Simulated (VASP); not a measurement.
**TaTeWSe3 (an interface model): single point with PBEsol+D3(BJ)**

TaTeWSe3 (an interface model):

```
Se Ta Te W
1.0
     3.36832    0.00000    0.00000
    -1.68416    2.91705    0.00000
     0.00000    0.00000   25.02000
Se Ta Te W
3 1 1 1
Direct
  0.66667 0.33333 0.30451
  0.66667 0.33333 0.43868
  0.33333 0.66667 0.69459
  0.33333 0.66667 0.37183
  0.33333 0.66667 0.55499
  0.66667 0.33333 0.62982
```

* Program: VASP 6.6.1
* Task: single point
* Functional: PBEsol
* Dispersion: D3(BJ)
* Potentials or basis: VASP PAW PBE potentials, release 64 (Se, Ta_pv, Te, W_sv)
* Cutoff: 400 eV
* k mesh: 12 × 12 × 1
* Occupations: gaussian, width 0.04 eV
* Spin: no spin polarisation
* Dipole correction: yes
* Further INCAR settings: ALGO = Normal; EDIFF = 1e-06; NBANDS = 34; NELMDL = -8

```json
{"Largest force": "0.056 eV/Å", "Band gap on the k mesh": "zero (an odd number of electrons rules out a gap without spin polarisation)", "Dispersion energy per atom": "-0.396 eV"}
```

Forces on the atoms (eV/Å):
```
Se   0.000  0.000 -0.056
Se   0.000  0.000  0.050
Se   0.000  0.000  0.055
Ta   0.000  0.000  0.005
Te   0.000  0.000 -0.042
W    0.000  0.000 -0.012
```

Levels at points of the mesh, in eV from the Fermi level:
```
           k point  band 22  band 23  band 24  band 25  band 26  band 27
(0.00, 0.00, 0.00)    -0.65    -0.65    -0.14     0.91     3.12     3.12
(0.50, 0.00, 0.00)    -0.85    -0.79    -0.42    -0.33     2.37     2.57
```

It took 12 min on 1 thread of Intel(R) Xeon(R) Processor (Emerald Rapids), with other jobs on the host, peak memory 0.39 GiB.

Caveat: the PAW data sets were made with another functional, which shifts forces and pressure a little; spin-orbit coupling is left out, which moves the levels of the heavy elements; an odd number of electrons without spin polarisation forces a metal; a magnetic or distorted state may lie lower.
